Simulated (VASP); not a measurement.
# BeB15P16 (a cell with a defect) in VASP: single point with PBE

Aim: the single point of BeB15P16 (a cell with a defect) with PBE.

Everything below comes from runs of VASP 6.6.1. Logs are shortened: lines on timing, memory, paths and dates and some standing lists are left out, and cuts for length are marked.

### 1 The cell of the first run

The cell holds a defect, 32 atoms: a = 7.878 Å, b = 7.878 Å, c = 7.878 Å, α = 109.47°, β = 109.47°, γ = 109.47°.

### 2 Single point, PBE

Input file INCAR:

```
  ALGO = Normal
  EDIFF = 1E-6
  ENCUT = 520
  GGA = PE
  GGA_COMPAT = F
  ISIF = 2
  ISMEAR = -1
  LASPH = T
  LCHARG = F
  LREAL = Auto
  LWAVE = F
  NBANDS = 86
  NELECT = 126.0
  NELM = 120
  PREC = Accurate
  SIGMA = 0.01
```

Input file KPOINTS:

```
Automatic mesh
0
Gamma
  1 1 1
  0.25 0.25 0.25
```

Input file POSCAR:

```
BeB15P16
1.0
   -4.5480984036      4.5480984036     -4.5480984036
    4.5480984036      4.5480984036      4.5480984036
    4.5480984036     -4.5480984036     -4.5480984036
B Be P
15 1 16
Direct
   -0.0019037341     -0.0052074153     -0.0020536849
   -0.0024428735      0.2478483041      0.7513943798
   -0.0026960945      0.5005773089      0.5027416638
   -0.0030957227      0.7525934143      0.2500870786
    0.2502177853      0.0016515827      0.7513679711
    0.2502509175      0.2478769082      0.5028306240
    0.2502652225      0.7531982251      0.0042927661
    0.5035911384      0.0060190995      0.5034770606
    0.5025136945      0.2470566211      0.2501241770
    0.5028924611      0.5005079219      0.0040353426
    0.5032070236      0.7535128037      0.7556406617
    0.7492671702     -0.0006287786      0.2502292292
    0.7448787012      0.2485362493     -0.0019267217
    0.7512486671      0.5004107686      0.7512739446
    0.7555962919      0.7538949962      0.5033662970
    0.2501643057      0.5003109015      0.2728962309
    0.0024409975     -0.0003321590      0.7509919111
   -0.0002171711      0.2501546731      0.4952236008
   -0.0154157314      0.5007069925      0.2441697911
   -0.0029658038      0.7481600505     -0.0012904278
    0.2502012627     -0.0018457548      0.5001381547
    0.2502895984      0.2345670317      0.2438225179
    0.2502167626      0.5006065736     -0.0253565910
    0.2502186469      0.7508780188      0.7456019772
    0.5034301094      0.0013816057      0.2518852678
    0.4980002719      0.2474447041     -0.0012568712
    0.5006489237      0.5005703092      0.7456568622
    0.5158745820      0.7663149299      0.5098237630
    0.7527188963      0.0030648698      0.0027188555
    0.7494043698      0.2527253323      0.7510441107
    0.7476920606      0.5005782047      0.5001910569
    0.7510787655      0.7535801762      0.2518605816
```

Potentials or basis: VASP PAW PBE potentials, release 64 (B, Be, P).

On the command line:

```bash
$ cat potpaw_PBE.64/B/POTCAR potpaw_PBE.64/Be/POTCAR potpaw_PBE.64/P/POTCAR > POTCAR
$ mpirun -np 1 vasp_std > vasp.out
```

OUTCAR:

```text
EDIFF = 1E-6
   ENCUT = 520
   GGA = PE
   ISIF = 2
   ISMEAR = -1
   LASPH = T
   LREAL = Auto
   NELECT = 126.0
   NELM = 120
   PREC = Accurate

 ion  position               nearest neighbor table
   1  0.998  0.995  0.998-  22 1.94  20 1.94  29 1.97  17 1.97
   2  0.998  0.248  0.751-  23 1.93  30 1.97  17 1.97  18 2.03
   3  0.997  0.501  0.503-  31 1.96  24 1.96  18 1.96  19 2.01
   4  0.997  0.753  0.250-  19 1.94  32 1.94  21 1.97  20 1.97
   5  0.250  0.002  0.751-  26 1.95  17 1.95  24 1.96  21 1.97
   6  0.250  0.248  0.503-  27 1.96  21 1.96  18 1.96  22 2.01
[... 24 lines left out ...]
  31  0.748  0.501  0.500-   3 1.96   9 1.97  15 1.97  14 1.97
  32  0.751  0.754  0.252-   4 1.94  12 1.95  10 1.97  15 1.97

  LATTYP: Found a body centered cubic cell.
 ALAT       =     9.0961968072

  Lattice vectors:

 A1 = (  -4.5480984036,   4.5480984036,  -4.5480984036)
 A2 = (   4.5480984036,   4.5480984036,   4.5480984036)
 A3 = (   4.5480984036,  -4.5480984036,  -4.5480984036)

Analysis of symmetry for initial positions (statically):
=====================================================================
 Subroutine PRICEL returns:
 Original cell was already a primitive cell.

 Routine SETGRP: Setting up the symmetry group for a
 body centered cubic supercell.

 Subroutine GETGRP returns: Found  1 space group operations
 (whereof  1 operations were pure point group operations)
 out of a pool of 48 trial point group operations.

The static configuration has the point symmetry C_1 .

Analysis of symmetry for dynamics (positions and initial velocities):
=====================================================================
 Subroutine PRICEL returns:
 Original cell was already a primitive cell.

 Routine SETGRP: Setting up the symmetry group for a
 body centered cubic supercell.

 Subroutine GETGRP returns: Found  1 space group operations
 (whereof  1 operations were pure point group operations)
 out of a pool of 48 trial point group operations.

The dynamic configuration has the point symmetry C_1 .

[... 131 lines left out ...]
   LASPH  =      T    aspherical Exc in radial PAW
   ENCUT  =  520.0 eV  38.22 Ry    6.18 a.u.  14.65 14.65 14.65*2*pi/ulx,y,z
   NELM   =    120;   NELMIN=  2; NELMDL= -5     # of ELM steps
   EDIFF  = 0.1E-05   stopping-criterion for ELM
   LREAL  =      T    real-space projection
   EDIFFG = 0.1E-04   stopping-criterion for IOM
   NSW    =      0    number of steps for IOM
   IBRION =     -1    ionic relax: 0-MD 1-quasi-New 2-CG
   NFREE  =      0    steps in history (QN), initial steepest desc. (CG)
   ISIF   =      2    stress and relaxation
   ISYM   =      2    0-nonsym 1-usesym 2-fastsym
   POTIM  = 0.5000    time-step for ionic-motion
   TEBEG  =    0.0;   TEEND  =   0.0 temperature during run
   PSTRESS=    0.0 pullay stress
   NELECT =     126.0000    total number of electrons
   NUPDOWN=      -1.0000    fix difference up-down
   EMIN   =  10.00;   EMAX   =-10.00  energy-range for DOS
   EFERMI =   0.00;   METHOD = LEGACY
   ISMEAR =    -1;   SIGMA  =   0.01  broadening in eV -4-tet -1-fermi 0-gaus
   EFERMI_NEDOS =   21; number of points for ismear=-14 and -15
   IALGO  =     38    algorithm
   IMIX   =      4    mixing-type and parameters
     AMIX     =   0.40;   BMIX     =  1.00
     AMIX_MAG =   1.60;   BMIX_MAG =  1.00
  volume/ion in A,a.u.               =      11.76        79.36
  Fermi-wavevector in a.u.,A,eV,Ry     =   1.136794  2.148229 17.582822  1.292301
  Thomas-Fermi vector in A             =   2.273499
   LORBIT       =      0    0 simple, 1 ext, 2 COOP (PROOUT), +10 PAW based schemes
   GGA     = PE    functional components
   LHFCALC =     F    Hartree Fock is set to
   AEXX    =    0.0000 exact exchange contribution
   IVDW    =     0    specifies the selected vdW correction
   LEPSILON=     F    determine dielectric tensor
   LRPA    =     F    only Hartree local field effects (RPA)
 non-spin polarized calculation
  energy-cutoff  :      520.00
  volume of cell :      376.31
 maximum number of plane-waves:     10168
 NGX is ok and might be reduce to    60
   NGX = 29   NGY = 29   NGZ = 29

 number of electron     126.0000005 magnetization

 Free energy of the ion-electron system (eV)
  ---------------------------------------------------
  ext. energy  EPLUGINS =         0.00000000
  ---------------------------------------------------
  free energy    TOTEN  =      -207.06209828 eV

  energy without entropy =     -207.06209826  energy(sigma->0) =     -207.06209827

 E-fermi :   6.8509     XC(G=0): -10.8159

 val. band max:        6.6694779149   @ k =   0.2500   0.2500   0.2500
 cond. band min:       7.0272580694   @ k =   0.2500   0.2500   0.2500
 fundamental gap:      0.3577801545
 Fermi energy:         6.8509063949

 k-point     1 :       0.2500    0.2500    0.2500
  band No.  band energies     occupation
      1      -7.0861      2.00000
      2      -6.9676      2.00000
      3      -6.9670      2.00000
      4      -6.6544      2.00000
      5      -4.5736      2.00000
      6      -4.4736      2.00000
[... 67 lines left out ...]
     74      10.1910      0.00000
     75      10.1939      0.00000
 [bands above 75 left out]

------------------------ aborting loop because EDIFF is reached ----------------------------------------

  FORCE on cell =-STRESS in cart. coord.  units (eV):
  Direction    XX          YY          ZZ          XY          YZ          ZX
  --------------------------------------------------------------------------------------
  -------------------------------------------------------------------------------------
  Total       -3.9644891     -4.0541866     -4.0439309      4.3522537     -4.3359357      4.3250720
  in kB      -16.8790602    -17.2609528    -17.2172886     18.5299920    -18.4605174     18.4142643
  external PRESSURE =     -17.1191006 kB  Pullay stress =       0.0000000 kB

 VOLUME and BASIS-vectors are now :
 -----------------------------------------------------------------------------
  energy-cutoff  :      520.00
  volume of cell :      376.31
      direct lattice vectors                 reciprocal lattice vectors
    -4.548098404  4.548098404 -4.548098404     0.000000000  0.109936056 -0.109936056
     4.548098404  4.548098404  4.548098404     0.109936056  0.109936056  0.000000000
     4.548098404 -4.548098404 -4.548098404     0.109936056  0.000000000 -0.109936056

 POSITION                                       TOTAL-FORCE (eV/Angst)
 -----------------------------------------------------------------------------------
      4.52373      4.52510     -4.55378         0.012969      0.015581      0.014209
      0.00767      2.24681     -6.82717         0.005845     -0.005932     -0.002329
      0.02736      4.52599     -4.54568         0.005458     -0.008849     -0.010156
      0.02627      6.81947     -2.24857         0.012393     -0.000242      0.011967
      2.28679     -2.27177     -4.54780        -0.007757     -0.000432      0.001315
      2.27613     -0.02139     -2.29772        -0.009045     -0.008026     -0.002626
[... 24 lines left out ...]
      1.15102      3.40234     -3.39882        -0.000858     -0.003417     -0.003093
      1.15686      5.69785     -1.13411        -0.005936      0.006570     -0.003116
 -----------------------------------------------------------------------------------
    total drift:                               -0.005379      0.001629      0.003235

  FREE ENERGIE OF THE ION-ELECTRON SYSTEM (eV)
  ---------------------------------------------------
  free  energy   TOTEN  =      -207.0620982780 eV

  energy  without entropy=     -207.0620982613  energy(sigma->0) =     -207.06209827
```

OSZICAR:

```text
N       E                     dE             d eps       ncg     rms          rms(c)
DAV:   1     0.382267060052E+03    0.38227E+03   -0.55399E+04   172   0.131E+03
DAV:   2    -0.182548698795E+03   -0.56482E+03   -0.52576E+03   218   0.220E+02
DAV:   3    -0.217065761848E+03   -0.34517E+02   -0.33896E+02   208   0.540E+01
DAV:   4    -0.217876115629E+03   -0.81035E+00   -0.80045E+00   208   0.929E+00
DAV:   5    -0.217908670180E+03   -0.32555E-01   -0.32493E-01   208   0.152E+00    0.284E+01
DAV:   6    -0.208552936613E+03    0.93557E+01   -0.17975E+01   192   0.104E+01    0.156E+01
DAV:   7    -0.207145614220E+03    0.14073E+01   -0.48076E+00   216   0.554E+00    0.475E+00
DAV:   8    -0.207051839455E+03    0.93775E-01   -0.35094E-01   208   0.178E+00    0.175E+00
DAV:   9    -0.207059022071E+03   -0.71826E-02   -0.41116E-02   208   0.586E-01    0.534E-01
DAV:  10    -0.207061503107E+03   -0.24810E-02   -0.26466E-03   208   0.160E-01    0.142E-01
DAV:  11    -0.207061969330E+03   -0.46622E-03   -0.55132E-04   200   0.700E-02    0.428E-02
DAV:  12    -0.207062085235E+03   -0.11591E-03   -0.10111E-04   200   0.337E-02    0.201E-02
DAV:  13    -0.207062097607E+03   -0.12372E-04   -0.12806E-05   216   0.117E-02    0.618E-03
DAV:  14    -0.207062098278E+03   -0.67126E-06   -0.13068E-06   136   0.400E-03
   1 F= -.20706210E+03 E0= -.20706210E+03  d E =-.166400E-07
```

Wall time 65 s (1 thread of Intel Xeon (Emerald Rapids), shared host); peak memory 0.46 GiB.

What came out:

- Free energy: -207.0621 eV
- Largest force: 0.037 eV/Å

Forces on the atoms (eV/Å):
```
B    0.013  0.016  0.014
B    0.006 -0.006 -0.002
B    0.005 -0.009 -0.010
B    0.012  0.000  0.012
B   -0.008  0.000  0.001
B   -0.009 -0.008 -0.003
B    0.003  0.009  0.015
B    0.000  0.004  0.000
B    0.007  0.000  0.022
B    0.008 -0.003 -0.006
B    0.009 -0.020 -0.006
B    0.012 -0.004  0.011
B    0.006 -0.002  0.005
B    0.001  0.003  0.001
B    0.011  0.000 -0.004
Be   0.000  0.015  0.005
P   -0.006 -0.006 -0.003
P   -0.004  0.010  0.004
P   -0.013 -0.018  0.027
P   -0.004 -0.003 -0.007
P   -0.004 -0.004 -0.012
P   -0.019 -0.013 -0.008
P    0.001 -0.024 -0.028
P    0.003  0.008  0.002
P   -0.001 -0.003 -0.012
P   -0.004  0.001 -0.008
P   -0.001  0.011  0.006
P   -0.013  0.032 -0.006
P   -0.006  0.011 -0.012
P    0.002  0.001  0.009
P   -0.001 -0.003 -0.003
P   -0.006  0.007 -0.003
```

Caveat: the k points lie up to 0.98 Å⁻¹ apart, too coarse for converged energies, forces and pressures; the cell carries a net charge on a neutralising background, which shifts energy and pressure; the cell is charged against a uniform background, so pressure and absolute levels hang on convention.
